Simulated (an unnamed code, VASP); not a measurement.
# Zn2CdS3 in VASP and in the unnamed code

```
CELL_PARAMETERS angstrom
-1.97218 1.97218 8.47790
1.97218 -1.97218 8.47790
1.97218 1.97218 -8.47790
ATOMIC_POSITIONS crystal
Zn 0.42202 0.92202 0.50000
Zn 0.07798 0.57798 0.50000
Cd 0.75000 0.25000 0.50000
S 0.65538 0.65538 0.00000
S 0.34462 0.34462 0.00000
S 0.00000 0.00000 0.00000
```

Alike in both runs: functional PBE; k mesh 10 × 10 × 10; occupations gaussian, width 0.02 eV; no spin polarisation.

The unnamed code relaxed the structure, and its values are those at the end. VASP's run is a single point on that final structure, the one shown.

|  | VASP | unnamed code |
| --- | --- | --- |
| version | VASP 6.6.1 | unnamed code |
| potentials or method | VASP PAW PBE potentials, release 64 (Zn, Cd, S) | scalar-relativistic, plane waves, PAW |
| plane-wave cutoff (eV) | 520 | 420 |
| valence electrons in the cell | 54 | 62 |

|  | VASP | unnamed code | unnamed code less VASP |
| --- | --- | --- | --- |
| gap on the k mesh at the Fermi level (eV) | 1.54 | 1.54 | -0.005 |
| least direct gap on the mesh (eV) | 1.54 | 1.54 | -0.005 |
| pressure (GPa) | 0.2 | 0.0 | -0.22 |
| rms of the force components (eV/Å) | 0.008 | 0.001 | -0.0064 |

With one functional, cell and mesh, what is left measures potentials, basis and numerics. VASP's potentials hold 54 valence electrons a cell and the unnamed code's 62, so a difference there can come from the potentials and not from the codes.

Cost of the runs:

|  | VASP | unnamed code |
| --- | --- | --- |
| wall time | not given | 158 s |
| run on | 1 core | 1 thread |
| processor | AMD EPYC 7R13 (Zen 3) | Arm Neoverse V2 |
| launch command | `mpirun -np 1 vasp_std > vasp.out` | `dft run input.yaml --threads 1 --pin off --max-ram 2560MiB --backend cpu --events-out ev --progress --plain --runs-dir out` |

Each run was timed once on a shared host, so it is rough. The unnamed code's time covers its whole relaxation, of 2 steps. The unnamed code was a development build.
